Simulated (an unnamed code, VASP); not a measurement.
# One calculation of HfW2S6, two programs

```
Hf W S
1.0
     0.00000    4.66938    4.66938
     4.66938    0.00000    4.66938
     4.66938    4.66938    0.00000
Hf W S
1 2 6
Direct
  0.00000 0.00000 0.00000
  0.75000 0.75000 0.75000
  0.25000 0.25000 0.25000
  0.50000 0.00000 0.00000
  0.00000 0.50000 0.50000
  0.00000 0.50000 0.00000
  0.50000 0.00000 0.50000
  0.00000 0.00000 0.50000
  0.50000 0.50000 0.00000
```

Change from the starting cell: ordered vacancies on the A sites of perovskite (Fm-3m, No. 225).

Alike in both runs: task relaxation of cell and atoms; functional PBE; k mesh 8 × 8 × 8; occupations gaussian, width 0.1 eV; no spin polarisation.

```csv
,VASP,unnamed code
version,VASP 6.6.1,unnamed code
potentials or method,"VASP PAW PBE potentials, release 64 (Hf_pv, W_sv, S)","scalar-relativistic, plane waves, PAW"
plane-wave cutoff (eV),600,420
valence electrons in the cell,74,90
```

|  | VASP | unnamed code | unnamed code less VASP |
| --- | --- | --- | --- |
| gap on the k mesh at the Fermi level, each at its own relaxed structure (eV) | none | none | - |
| relaxed volume (Å³/atom) | 22.47 | 22.48 | +0.015 |
| relaxed length of the cell vector where the two differ most in proportion (Å) | 6.588 | 6.590 | +0.0014 |

A gap of «none» marks a metal or a gap that the smearing closes. VASP's potentials hold 74 valence electrons a cell and the unnamed code's 90, so a difference there can come from the potentials and not from the codes.

Spin-orbit coupling is off throughout.

How long it took:

|  | VASP | unnamed code |
| --- | --- | --- |
| wall time | not given | 158 s |
| run on | 1 core | 1 thread |
| processor | Intel Xeon Platinum 8375C (Ice Lake) | AMD EPYC (Zen 3) |
| launch command | `mpirun -np 1 vasp_std > vasp.out` | `dft run input.yaml --threads 1 --pin off --max-ram 2560MiB --backend cpu --events-out ev --progress --plain --runs-dir out` |

Each run was timed once on a shared host, so it is rough. The unnamed code's time covers its whole relaxation, of 4 steps. The unnamed code was a development build. These times show the scale of the cost.
